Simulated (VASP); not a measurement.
# Au (Fm-3m) in VASP: notebook

Runs on Au. Level: r2SCAN. Tasks: single point, relaxation of cell and atoms.

Everything below comes from runs of VASP 6.6.1. Logs are shortened: lines on timing, memory, paths and dates and some standing lists are left out, and cuts for length are marked.

**1. The cell of the first run**

Symmetry: Fm-3m, No. 225, cubic system. The conventional cell has a = 4.124 Å, b = 4.124 Å, c = 4.124 Å, α = 90.00°, β = 90.00°, γ = 90.00°. Au (site symmetry m-3m) has 12 Au at 2.92 Å within 3.8 Å.

**2. Single point, r2SCAN**

The input, POSCAR:

```
Au
1.0
    2.0621740808      2.0621740808      0.0000000000
   -2.0621740808      2.0621740808      0.0000000000
    0.0000000000      2.0621740808      2.0621740808
Au
1
Direct
    0.0000000000      0.0000000000      0.0000000000
```

The input, INCAR.step1:

```
PREC = Accurate
ENCUT = 550
ISMEAR = -1
SIGMA = 0.1
LREAL = False
LASPH = True
NELM = 120
NBANDS = 12
GGA = PE
ALGO = Normal
EDIFF = 1E-5
LWAVE = True
LCHARG = False
GGA_COMPAT = False
```

The input, INCAR.step2:

```
PREC = Accurate
ENCUT = 550
EDIFF = 1E-6
ISMEAR = -1
SIGMA = 0.1
LREAL = False
LASPH = True
NELM = 120
ALGO = Normal
ISIF = 2
LWAVE = False
LCHARG = False
METAGGA = R2SCAN
LMIXTAU = True
NBANDS = 12
ISTART = 1
GGA_COMPAT = False
```

The input, KPOINTS:

```
regular mesh
0
Gamma
  14 14 14
```

Potentials or basis: VASP PAW PBE potentials, release 64 (Au).

Started as:

```bash
$ cat potpaw_PBE.64/Au/POTCAR > POTCAR
$ cp INCAR.step1 INCAR
$ mpirun -np 1 vasp_std > vasp.out
$ cp INCAR.step2 INCAR
$ mpirun -np 1 vasp_std > vasp.out
```

OUTCAR:

```text
PREC = Accurate
   ENCUT = 550
   EDIFF = 1E-6
   ISMEAR = -1
   LREAL = False
   LASPH = True
   NELM = 120
   ISIF = 2
   METAGGA = R2SCAN
   ISTART = 1

 ion  position               nearest neighbor table
   1  0.000  0.000  0.000-

  LATTYP: Found a face centered cubic cell.
 ALAT       =     4.1243481616

  Lattice vectors:

 A1 = (   0.0000000000,   2.0621740808,   2.0621740808)
 A2 = (   2.0621740808,   0.0000000000,   2.0621740808)
 A3 = (   2.0621740808,   2.0621740808,   0.0000000000)

Analysis of symmetry for initial positions (statically):
=====================================================================
 Subroutine PRICEL returns:
 Original cell was already a primitive cell.

 Routine SETGRP: Setting up the symmetry group for a
 face centered cubic supercell.

 Subroutine GETGRP returns: Found 48 space group operations
 (whereof 48 operations were pure point group operations)
 out of a pool of 48 trial point group operations.

The static configuration has the point symmetry O_h .

Analysis of symmetry for dynamics (positions and initial velocities):
=====================================================================
 Subroutine PRICEL returns:
 Original cell was already a primitive cell.

 Routine SETGRP: Setting up the symmetry group for a
 face centered cubic supercell.

 Subroutine GETGRP returns: Found 48 space group operations
 (whereof 48 operations were pure point group operations)
 out of a pool of 48 trial point group operations.

The dynamic configuration has the point symmetry O_h .

 Subroutine INISYM returns: Found 48 space group operations
 (whereof 48 operations are pure point group operations),
 and found     1 'primitive' translations

----------------------------------------------------------------------------------------

                                     Primitive cell

  volume of cell :      17.5390

  direct lattice vectors                    reciprocal lattice vectors
     2.062174081  2.062174081  0.000000000     0.242462557  0.242462557 -0.242462557
    -2.062174081  2.062174081  0.000000000    -0.242462557  0.242462557 -0.242462557
     0.000000000  2.062174081  2.062174081     0.000000000  0.000000000  0.484925113

  length of vectors
     2.916354553  2.916354553  2.916354553     0.419957467  0.419957467  0.484925113

  position of ions in fractional coordinates (direct lattice)
     0.000000000  0.000000000  0.000000000

  ion indices of the primitive-cell ions
   primitive index   ion index
                 1           1

----------------------------------------------------------------------------------------

 KPOINTS: regular mesh

Automatic generation of k-mesh.
 Grid dimensions read from file:
 generate k-points for:   14   14   14

 Generating k-lattice:

  Cartesian coordinates                     Fractional coordinates (reciprocal lattice)
     0.017318754  0.017318754 -0.017318754     0.071428571  0.000000000  0.000000000
    -0.017318754  0.017318754 -0.017318754     0.000000000  0.071428571  0.000000000
     0.000000000  0.000000000  0.034637508     0.000000000  0.000000000  0.071428571

  Length of vectors
     0.029996962  0.029996962  0.034637508

  Shift w.r.t. Gamma in fractional coordinates (k-lattice)
     0.000000000  0.000000000  0.000000000

 Subroutine IBZKPT returns following result:
 ===========================================

 Found    104 irreducible k-points:

 Following reciprocal coordinates:
            Coordinates               Weight
  0.000000  0.000000  0.000000      1.000000
  0.071429  0.000000  0.000000      8.000000
  0.142857  0.000000  0.000000      8.000000
  0.214286  0.000000  0.000000      8.000000
  0.285714  0.000000  0.000000      8.000000
  0.357143  0.000000  0.000000      8.000000
[... 16 lines left out ...]
  0.214286  0.142857  0.000000     24.000000
  0.285714  0.142857  0.000000     24.000000
 [... further k-points ...]
   k-points           NKPTS =    104   k-points in BZ     NKDIM =    104   number of bands    NBANDS=     12
   number of dos      NEDOS =    301   number of ions     NIONS =      1
   total plane-waves  NPLWV =  13824
   dimension x,y,z NGX =    24 NGY =   24 NGZ =   24
   dimension x,y,z NGXF=    48 NGYF=   48 NGZF=   48
   ions per type =               1
   NGX,Y,Z   is equivalent  to a cutoff of  13.68, 13.68, 13.68 a.u.
   NGXF,Y,Z  is equivalent  to a cutoff of  27.36, 27.36, 27.36 a.u.
 SYSTEM =  unknown system
   PREC   = accura    normal or accurate (medium, high low for compatibility)
   ISTART =      1    job   : 0-new  1-cont  2-samecut
   ICHARG =      0    charge: 1-file 2-atom 10-const
   ISPIN  =      1    spin polarized calculation?
   LNONCOLLINEAR =      F non collinear calculations
   LSORBIT =      F    spin-orbit coupling
   LASPH  =      T    aspherical Exc in radial PAW
   ENCUT  =  550.0 eV  40.42 Ry    6.36 a.u.   5.58  5.58  5.58*2*pi/ulx,y,z
   NELM   =    120;   NELMIN=  2; NELMDL=  0     # of ELM steps
   EDIFF  = 0.1E-05   stopping-criterion for ELM
   LREAL  =      F    real-space projection
   EDIFFG = 0.1E-04   stopping-criterion for IOM
   NSW    =      0    number of steps for IOM
   IBRION =     -1    ionic relax: 0-MD 1-quasi-New 2-CG
   NFREE  =      0    steps in history (QN), initial steepest desc. (CG)
   ISIF   =      2    stress and relaxation
   ISYM   =      2    0-nonsym 1-usesym 2-fastsym
   POTIM  = 0.5000    time-step for ionic-motion
   TEBEG  =    0.0;   TEEND  =   0.0 temperature during run
   PSTRESS=    0.0 pullay stress
   NELECT =      11.0000    total number of electrons
   NUPDOWN=      -1.0000    fix difference up-down
   EMIN   =  10.00;   EMAX   =-10.00  energy-range for DOS
   EFERMI =   0.00;   METHOD = LEGACY
   ISMEAR =    -1;   SIGMA  =   0.10  broadening in eV -4-tet -1-fermi 0-gaus
   EFERMI_NEDOS =   21; number of points for ismear=-14 and -15
   IALGO  =     38    algorithm
   IMIX   =      4    mixing-type and parameters
     AMIX     =   0.40;   BMIX     =  1.00
     AMIX_MAG =   1.60;   BMIX_MAG =  1.00
  volume/ion in A,a.u.               =      17.54       118.36
  Fermi-wavevector in a.u.,A,eV,Ry     =   1.401319  2.648109 26.717699  1.963695
  Thomas-Fermi vector in A             =   2.524192
   LORBIT       =      0    0 simple, 1 ext, 2 COOP (PROOUT), +10 PAW based schemes
   METAGGA = R2SCAN    functional components
   LHFCALC =     F    Hartree Fock is set to
   AEXX    =    0.0000 exact exchange contribution
   IVDW    =     0    specifies the selected vdW correction
   LEPSILON=     F    determine dielectric tensor
   LRPA    =     F    only Hartree local field effects (RPA)
 non-spin polarized calculation
  energy-cutoff  :      550.00
  volume of cell :       17.54
 maximum number of plane-waves:       533
 NGX is ok and might be reduce to    24

 number of electron      11.0000001 magnetization

 Free energy of the ion-electron system (eV)
  ---------------------------------------------------
  ext. energy  EPLUGINS =         0.00000000
  ---------------------------------------------------
  free energy    TOTEN  =       -50.59668427 eV

  energy without entropy =      -50.58616639  energy(sigma->0) =      -50.59142533

 E-fermi :   8.8185     XC(G=0): -13.4263

 val. band max:        8.7386950815   @ k =   0.5000   0.0714   0.0000
 cond. band min:       8.8459034303   @ k =  -0.3571   0.3571   0.1429
 fundamental gap:      0.1072083489
 Fermi energy:         8.8185037697

 k-point     1 :       0.0000    0.0000    0.0000
  band No.  band energies     occupation
      1      -0.9252      2.00000
      2       4.0608      2.00000
      3       4.0608      2.00000
      4       4.0608      2.00000
      5       5.5170      2.00000
      6       5.5170      2.00000
      7      24.2102      0.00000
      8      28.1265      0.00000
      9      28.1265      0.00000
     10      28.1265      0.00000
     11      33.3041      0.00000
     12      37.4548      0.00000

 k-point     2 :       0.0714    0.0000    0.0000
  band No.  band energies     occupation
      1      -0.7456      2.00000
      2       4.0067      2.00000
      3       4.1206      2.00000
      4       4.1206      2.00000
      5       5.4918      2.00000
      6       5.4918      2.00000
      7      24.4007      0.00000
      8      26.9992      0.00000
      9      28.3225      0.00000
     10      28.3225      0.00000
     11      34.0073      0.00000
     12      35.9132      0.00000

 k-point     3 :       0.1429    0.0000    0.0000
  band No.  band energies     occupation
      1      -0.2331      2.00000
      2       3.8909      2.00000
      3       4.2585      2.00000
      4       4.2585      2.00000
      5       5.4617      2.00000
      6       5.4617      2.00000
      7      24.2879      0.00000
      8      25.3145      0.00000
      9      28.8371      0.00000
     10      28.8371      0.00000
     11      32.5146      0.00000
     12      34.7243      0.00000

 k-point     4 :       0.2143    0.0000    0.0000
  band No.  band energies     occupation
      1       0.5018      2.00000
      2       3.8698      2.00000
      3       4.3444      2.00000
      4       4.3444      2.00000
      5       5.5606      2.00000
      6       5.5606      2.00000
      7      21.8057      0.00000
      8      25.3812      0.00000
      9      29.3340      0.00000
     10      29.3340      0.00000
     11      31.3667      0.00000
     12      33.1015      0.00000

 k-point     5 :       0.2857    0.0000    0.0000
  band No.  band energies     occupation
      1       1.1731      2.00000
      2       4.2728      2.00000
      3       4.2868      2.00000
      4       4.2868      2.00000
      5       5.8676      2.00000
      6       5.8676      2.00000
      7      18.8976      0.00000
      8      24.9931      0.00000
      9      28.9447      0.00000
     10      28.9447      0.00000
     11      31.8488      0.00000
     12      32.6833      0.00000
[... 228 lines left out ...]
      1      -0.6852      2.00000
      2       3.9425      2.00000
      3       4.1666      2.00000
      4       4.1666      2.00000
      5       5.3922      2.00000
      6       5.5686      2.00000
      7      24.4825      0.00000
      8      27.4030      0.00000
      9      27.9169      0.00000
     10      27.9169      0.00000
     11      34.6962      0.00000
     12      35.6798      0.00000

 k-point    22 :       0.1429    0.1429    0.0000
  band No.  band energies     occupation
      1       0.8071      2.00000
      2       3.5952      2.00000
      3       4.3976      2.00000
      4       4.6104      2.00000
      5       5.0622      2.00000
      6       6.0659      2.00000
      7      22.5562      0.00000
      8      24.0291      0.00000
      9      27.8445      0.00000
     10      28.8433      0.00000
     11      31.6686      0.00000
     12      33.5938      0.00000

 k-point    23 :       0.2143    0.1429    0.0000
  band No.  band energies     occupation
      1       1.5599      2.00000
      2       3.5855      2.00000
      3       4.2912      2.00000
      4       4.6833      2.00000
      5       5.1822      2.00000
      6       6.6493      2.00000
      7      20.1519      0.00000
      8      23.2416      0.00000
      9      27.0625      0.00000
     10      29.2811      0.00000
     11      31.1968      0.00000
     12      33.4415      0.00000

 k-point    24 :       0.2857    0.1429    0.0000
  band No.  band energies     occupation
      1       1.9956      2.00000
      2       3.9060      2.00000
      3       4.2833      2.00000
      4       4.5354      2.00000
      5       5.6511      2.00000
      6       7.4109      2.00000
      7      17.3093      0.00000
      8      22.8181      0.00000
      9      25.9147      0.00000
     10      29.0431      0.00000
     11      31.0214      0.00000
     12      34.3889      0.00000

 [... further k-points ...]

------------------------ aborting loop because EDIFF is reached ----------------------------------------

  FORCE on cell =-STRESS in cart. coord.  units (eV):
  Direction    XX          YY          ZZ          XY          YZ          ZX
  --------------------------------------------------------------------------------------
  -------------------------------------------------------------------------------------
  Total        0.0333333      0.0333333      0.0333333     -0.0000000     -0.0000000      0.0000000
  in kB        3.0449717      3.0449717      3.0449717     -0.0000000     -0.0000000      0.0000000
  external PRESSURE =       3.0449717 kB  Pullay stress =       0.0000000 kB

 VOLUME and BASIS-vectors are now :
 -----------------------------------------------------------------------------
  energy-cutoff  :      550.00
  volume of cell :       17.54
      direct lattice vectors                 reciprocal lattice vectors
     2.062174081  2.062174081  0.000000000     0.242462557  0.242462557 -0.242462557
    -2.062174081  2.062174081  0.000000000    -0.242462557  0.242462557 -0.242462557
     0.000000000  2.062174081  2.062174081     0.000000000  0.000000000  0.484925113

 POSITION                                       TOTAL-FORCE (eV/Angst)
 -----------------------------------------------------------------------------------
      0.00000      0.00000      0.00000         0.000000     -0.000000      0.000000
 -----------------------------------------------------------------------------------
    total drift:                                0.000000      0.000000     -0.000000

  FREE ENERGIE OF THE ION-ELECTRON SYSTEM (eV)
  ---------------------------------------------------
  free  energy   TOTEN  =       -50.5966842696 eV

  energy  without entropy=      -50.5861663872  energy(sigma->0) =      -50.59142533
```

Run time: 90 s. Hardware: 1 thread of Intel Xeon (Emerald Rapids), shared host; peak memory 0.16 GiB.

What came out:

```yaml
Free_energy: -50.5967 eV
Pressure: 0.3 GPa
Band_gap_on_the_k_mesh: zero (an odd number of electrons rules out a gap without spin polarisation)
```

Caveat: the PAW data sets were made with another functional, which shifts forces and pressure a little; spin-orbit coupling is left out, which moves the levels of the heavy elements.

**3. Relaxation of cell and atoms, r2SCAN**

This run uses another cell than the first one, of 16.85 Å³/atom.

The input, POSCAR:

```
Au
1.0
    2.0350000000      2.0350000000      0.0000000000
   -2.0350000000      2.0350000000      0.0000000000
    0.0000000000      2.0350000000      2.0350000000
Au
1
Direct
    0.0000000000      0.0000000000      0.0000000000
```

Changes to INCAR.step1 since step 2:

```diff
@@ -7,3 +7,2 @@
 NELM = 120
-NBANDS = 12
 GGA = PE
@@ -14 +13,6 @@
 GGA_COMPAT = False
+IBRION = 2
+ISIF = 3
+EDIFFG = -0.005
+NELMIN = 4
+NSW = 100
```

The input, INCAR.step2:

```
PREC = Accurate
ENCUT = 550
EDIFF = 1E-7
ISMEAR = -1
SIGMA = 0.1
LREAL = False
LASPH = True
NELM = 120
ALGO = Normal
ISIF = 3
LWAVE = False
LCHARG = False
METAGGA = R2SCAN
LMIXTAU = True
IBRION = 2
NSW = 100
EDIFFG = -0.002
ISTART = 1
GGA_COMPAT = False
NELMIN = 4
```

KPOINTS is that of step 2.

Potentials or basis: VASP PAW PBE potentials, release 64 (Au).

Started as:

```bash
$ cat potpaw_PBE.64/Au/POTCAR > POTCAR
$ cp INCAR.step1 INCAR
$ mpirun -np 1 vasp_std > vasp.out
$ cp INCAR.step2 INCAR
$ mpirun -np 1 vasp_std > vasp.out
```

It took 6.3 min on 1 thread of Intel Xeon (Emerald Rapids), shared host; peak memory 0.17 GiB.

It converged, with:

* Free energy: -50.5964 eV
* Relaxed volume: 17.57 Å³/atom
* Relaxed cell: a = 2.918 Å, b = 2.918 Å, c = 2.918 Å, α = 60.00°, β = 60.00°, γ = 90.00°
* Space group after relaxing (to 0.1 Å): Fm-3m (No. 225)
* Energy gained by relaxing: 15.4 meV/atom
* Ionic steps: 5
* Pressure after relaxing: 0.0 GPa
* Band gap on the k mesh: zero (an odd number of electrons rules out a gap without spin polarisation)

Step by step:
| step | energy change (eV) | largest force (eV/Å) | pressure (GPa) | volume (Å³) |
| --- | --- | --- | --- | --- |
| 1 | 0.0000 | 0.0000 | 7.27 | 16.85 |
| 2 | 0.0191 | 0.0000 | -8.38 | 18.79 |
| 3 | -0.0154 | 0.0000 | -0.11 | 17.58 |
| 4 | -0.0154 | 0.0000 | 0.02 | 17.57 |
| 5 | -0.0154 | 0.0000 | 0.02 | 17.57 |

Final structure:
```
Au
1.0
     2.06339    2.06339    0.00000
    -2.06339    2.06339    0.00000
     0.00000    2.06339    2.06339
Au
1
Direct
  0.00000 0.00000 0.00000
```

Levels at points of the mesh, in eV from the Fermi level:
```csv
k point,band 2,band 3,band 4,band 5,band 6,band 7,band 8,band 9
"(0.00, 0.00, 0.00)",-4.75,-4.75,-4.75,-3.30,-3.30,15.39,19.30,19.30
"(0.50, 0.00, 0.00)",-4.79,-4.79,-2.11,-2.11,-0.62,3.04,14.87,17.72
"(0.50, 0.50, 0.00)",-6.75,-2.17,-1.79,-1.79,1.31,5.79,10.47,10.47
```

Caveat: the PAW data sets were made with another functional, which shifts forces and pressure a little; spin-orbit coupling is left out, which moves the levels of the heavy elements. Zero-point motion and thermal expansion aren't in these numbers.

The gap in the log of VASP goes by the Fermi energy; the results here count the filled bands.